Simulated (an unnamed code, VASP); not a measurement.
## Two plane-wave programs on CaF2

INCAR

```
SYSTEM = CaF2
PREC = Accurate
ENCUT = 600
EDIFF = 1E-6
ISMEAR = 0
SIGMA = 0.05
LREAL = .FALSE.
LASPH = .TRUE.
NELM = 120
ALGO = Normal
ISIF = 2
LWAVE = .FALSE.
LCHARG = .FALSE.
NBANDS = 33
GGA_COMPAT = .FALSE.
```

KPOINTS

```
regular mesh
0
G
  8 6 4
  0 0 0
```

The input POSCAR:

```
CaF2
1.0
    3.3909897755      0.0000000000      0.0000000000
    0.0000000000      4.0454036265      0.0000000000
    0.0000000000      0.0000000000      5.7751487383
Ca F
2 4
Direct
    0.0000000000      0.1441556537      0.7022026227
    0.0000000000      0.8558443463      0.2022026227
    0.4356446075      0.0610844921      1.0084153484
    0.0000000000      0.6329898255      0.8510091619
    0.0000000000      0.3670101745      0.3510091619
    0.5000000000      0.9085965049      0.4797882154
```

Input for the unnamed code:

```yaml
crystal:
  lattice:
    - [3.3909897755, 0.0, 0.0]
    - [0.0, 4.0454036265, 0.0]
    - [0.0, 0.0, 5.7751487383]
  atoms:
    - { symbol: Ca, position: [0.0, 0.1441556537, 0.7022026227] }
    - { symbol: Ca, position: [0.0, 0.8558443463, 0.2022026227] }
    - { symbol: F, position: [0.4356446075, 0.0610844921, 1.0084153484] }
    - { symbol: F, position: [0.0, 0.6329898255, 0.8510091619] }
    - { symbol: F, position: [0.0, 0.3670101745, 0.3510091619] }
    - { symbol: F, position: [0.5, 0.9085965049, 0.4797882154] }
basis:
  ecutwfc: 420
kpoints:
  mp_grid: { grid: [8, 6, 4] }
hamiltonian:
  xc: lda
scf:
  occupations: { method: gaussian, width: 0.05 }
output:
  forces: true
  stress: true
  eigenvalues: true
```

Alike in both runs: task single point; functional LDA; k mesh 8 × 6 × 4; occupations gaussian, width 0.05 eV; no spin polarisation.

|  | VASP | unnamed code |
| --- | --- | --- |
| version | VASP 6.6.1 | unnamed code |
| potentials or method | VASP PAW LDA potentials, release 64 (Ca_sv, F) | scalar-relativistic, plane waves, PAW |
| plane-wave cutoff (eV) | 600 | 420 |
| valence electrons in the cell | 48 | 48 |

```tsv
	VASP	unnamed code	unnamed code less VASP
gap on the k mesh at the Fermi level (eV)	6.16	6.18	+0.019
least direct gap on the mesh (eV)	6.50	6.52	+0.019
pressure (GPa)	3.0	2.5	-0.56
traceless stress, the component that is largest in VASP (GPa)	2.60	2.49	-0.106
rms of the force components (eV/Å)	0.703	0.671	-0.0322
```

LDA's correlation is that of Perdew and Zunger in VASP and of Perdew and Wang (1992) in the unnamed code. Atom by atom the forces differ by 0.034 eV/Å (rms over components).

How long it took:

- unnamed code: 35 s of wall time on 1 thread of an Intel Xeon at 2.5 GHz (Skylake/Cascade Lake), started by `dft run input.yaml --threads 1 --pin off --max-ram 2560MiB --backend cpu --events-out ev --progress --plain --runs-dir out`.

Each time is that of a single run on a shared host, so it is rough. A run may also have computed things that aren't shown. The unnamed code was a development build.
